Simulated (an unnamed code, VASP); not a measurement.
**One calculation of MoS2, two programs**

```
Mo S
1.0
     3.18413    0.00000    0.00000
    -1.59206    2.75753    0.00000
     0.00000    0.00000   17.33460
Mo S
1 2
Direct
  0.00000 0.00000 0.00000
  0.33333 0.66667 0.08949
  0.33333 0.66667 0.91051
```

Alike in both runs: task single point; functional LDA; k mesh 8 × 8 × 2; no spin polarisation.

```csv
,VASP,unnamed code
version,VASP 6.6.1,unnamed code
potentials or method,"VASP PAW LDA potentials, release 64 (Mo_sv, S), cutoff 500 eV","plane waves, PAW"
occupations,"gaussian, width 0.1 eV",gaussian
valence electrons in the cell,26,26
```

The unnamed code gave:

| Item | Value |
| --- | --- |
| gap on the k mesh at the Fermi level (eV) | 1.77 |

**Question.** What did VASP give for the same quantities?

**Answer.** gap on the k mesh at the Fermi level (eV): 1.78.

LDA's correlation is that of Perdew and Zunger in VASP and of Perdew and Wang (1992) in the unnamed code.
